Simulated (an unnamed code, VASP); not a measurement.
Two plane-wave programs on ZrTaZn4

```xyz
6
Lattice="0.0000 3.6256 3.6256 3.6256 0.0000 3.6256 3.6256 3.6256 0.0000" Properties=species:S:1:pos:R:3 pbc="T T T"
Zr    5.4384    5.4384    5.4384
Ta    0.0000    0.0000    0.0000
Zn    2.7163    4.5349    4.5349
Zn    2.7163    2.7163    2.7163
Zn    4.5349    2.7163    4.5349
Zn    4.5349    4.5349    2.7163
```

Alike in both runs: task relaxation of cell and atoms; functional PBE; k mesh 10 × 10 × 10; occupations gaussian, width 0.1 eV; no spin polarisation.

|  | VASP | unnamed code |
| --- | --- | --- |
| version | VASP 6.6.1 | unnamed code |
| potentials or method | VASP PAW PBE potentials, release 64 (Zr_sv, Ta_pv, Zn) | scalar-relativistic, plane waves, PAW |
| plane-wave cutoff (eV) | 600 | 420 |
| valence electrons in the cell | 71 | 73 |

The unnamed code gave:

- gap on the k mesh at the Fermi level, each at its own relaxed structure (eV): none
- relaxed volume (Å³/atom): 15.87
- relaxed length of the cell vector where the two differ most in proportion (Å): 5.126

Q: What did VASP give for the same quantities?

A: gap on the k mesh at the Fermi level, each at its own relaxed structure (eV): none; relaxed volume (Å³/atom): 15.92; relaxed length of the cell vector where the two differ most in proportion (Å): 5.131.

A gap of «none» marks a metal or a gap that the smearing closes. VASP's potentials hold 71 valence electrons a cell and the unnamed code's 73, so a difference there can come from the potentials and not from the codes.

Neither program's run includes spin-orbit coupling.

How long it took:

|  | VASP | unnamed code |
| --- | --- | --- |
| wall time | not given | 71 s |
| run on | 1 core | 1 thread |
| processor | AMD EPYC 9R45 (Zen 5) | Arm Neoverse V1 |
| launch command | `mpirun -np 1 vasp_std > vasp.out` | `dft run input.yaml --threads 1 --pin off --max-ram 2560MiB --backend cpu --events-out ev --progress --plain --runs-dir out` |

Each time is that of a single run on a host shared with other jobs, which can slow it. The unnamed code's time covers its whole relaxation, of 3 steps. The unnamed code was a development build.
